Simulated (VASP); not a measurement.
## MnRuN2: single point with PBE

The system is MnRuN2.

```
Mn Ru N
1.0
     2.85223    0.00000    0.00000
    -1.42611    2.47010    0.00000
     0.00000    0.00000    5.17364
Mn Ru N
1 1 2
Direct
  0.00000 0.00000 0.50000
  0.00000 0.00000 0.00000
  0.66667 0.33333 0.27291
  0.33333 0.66667 0.72709
```

The cell was generated, and may not be a known phase.

| Property | Result |
| --- | --- |
| Program | VASP 6.6.1 |
| Task | single point |
| Functional | PBE |
| Potentials or basis | VASP PAW PBE potentials, release 64 (Mn_pv, Ru_pv, N) |
| Cutoff | 600 eV |
| k mesh | 5 × 5 × 3 |
| Occupations | gaussian, width 0.15 eV |
| Spin | collinear spin, ferromagnetic start |
| Starting moments | [4.0, 1.0, 0.0, 0.0] μB |

```
Pressure                                              : 0.0 GPa
Largest force                                         : 0.104 eV/Å
Net moment                                            : 1.66 μB per cell
Site moments                                          : Mn +2.13; Ru -0.48; N -0.01 μB
Valence electrons inside the program's atomic spheres : Mn 11.88; Ru 12.60; N 3.66
```

Forces in eV/Å, atoms in the order of the input:
```
Mn   0.000  0.000  0.000
Ru   0.000  0.000  0.000
N    0.000  0.000 -0.104
N    0.000  0.000  0.104
```

Stress tensor (GPa, compression positive):
```
-0.14  0.00  0.00
 0.00 -0.14  0.00
 0.00  0.00  0.29
```

Levels at points of the mesh, in eV from the Fermi level:
Spin up:
```
           k point  band 17  band 18  band 19  band 20  band 21  band 22
(0.00, 0.00, 0.00)    -2.54    -1.70    -1.70    -0.64    -0.64     0.37
```
Spin down:
| k point | band 15 | band 16 | band 17 | band 18 | band 19 | band 20 | band 21 | band 22 |
| --- | --- | --- | --- | --- | --- | --- | --- | --- |
| (0.00, 0.00, 0.00) | -2.53 | -1.72 | -1.72 | -1.30 | -1.30 | 0.50 | 0.50 | 1.84 |

Run time: 64 s on 1 thread of Intel Xeon 8481C (shared host), peak memory 0.19 GiB.

Caveat: the k points lie up to 0.51 Å⁻¹ apart; an empty level that is flat over the whole mesh can mark a ghost state of the potentials, or a narrow d or f band; a cell with one magnetic atom can't hold antiferromagnetic order, which such compounds often take. With open d or f shells a metallic result of PBE can be an artefact of self-interaction; +U or a hybrid may open a gap.
